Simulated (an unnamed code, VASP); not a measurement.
# One calculation of KCl, two programs

File INCAR:

```
SYSTEM = KCl
PREC = Accurate
ENCUT = 500
EDIFF = 1E-6
ISMEAR = 0
SIGMA = 0.01
LREAL = .False.
LASPH = .True.
NELM = 120
ALGO = Normal
ISIF = 2
LWAVE = .False.
LCHARG = .False.
GGA = PE
NBANDS = 24
GGA_COMPAT = .False.
```

KPOINTS

```
regular mesh
0
Gamma
  8 8 1
  0 0 0
```

The input POSCAR:

```
KCl
1.0
    4.3400788661      0.0000000000      0.0000000000
   -2.1700394331      3.7586185525      0.0000000000
    0.0000000000      0.0000000000      7.6359739997
K Cl
2 2
Direct
    0.0000000000      0.0000000000      0.0000000000
    0.0000000000      0.0000000000      0.5000000000
    0.3333333333      0.6666666667      0.2500000000
    0.6666666667      0.3333333333      0.7500000000
```

Input for the unnamed code:

```yaml
crystal:
  lattice:
    - [4.3400788661, 0.0, 0.0]
    - [-2.1700394331, 3.7586185525, 0.0]
    - [0.0, 0.0, 7.6359739997]
  atoms:
    - { symbol: K, position: [0.0, 0.0, 0.0] }
    - { symbol: K, position: [0.0, 0.0, 0.5] }
    - { symbol: Cl, position: [0.3333333333, 0.6666666667, 0.25] }
    - { symbol: Cl, position: [0.6666666667, 0.3333333333, 0.75] }
kpoints:
  mp_grid: { grid: [8, 8, 1] }
hamiltonian:
  xc: pbe
scf:
  occupations: { method: fixed }
  n_extra_bands: 5
output:
  forces: true
  stress: true
  eigenvalues: true
```

Alike in both runs: task single point; functional PBE; k mesh 8 × 8 × 1; no spin polarisation.

```csv
,VASP,unnamed code
version,VASP 6.6.1,unnamed code
potentials or method,"VASP PAW PBE potentials, release 64 (K_sv, Cl)",plane waves
plane-wave cutoff (eV),500,420
occupations,"gaussian, width 0.01 eV",fixed
valence electrons in the cell,32,32
```

|  | VASP | unnamed code | unnamed code less VASP |
| --- | --- | --- | --- |
| gap on the k mesh at the Fermi level (eV) | 5.13 | 5.13 | +0.002 |
| pressure (GPa) | 0.8 | 0.8 | -0.01 |

The k mesh is coarse, so the values compare programs but aren't converged.

Cost of the runs:

- unnamed code: 1 s of wall time on 4 threads of an Arm Neoverse N1, started by `dft run input.yaml --threads 4 --pin off --max-ram 3686MiB --backend cpu --events-out ev --progress --plain --runs-dir out`.

Each time is that of a single run on a shared host, so it is rough. A run may also have computed things that aren't shown. The unnamed code was a development build. These times show the scale of the cost.
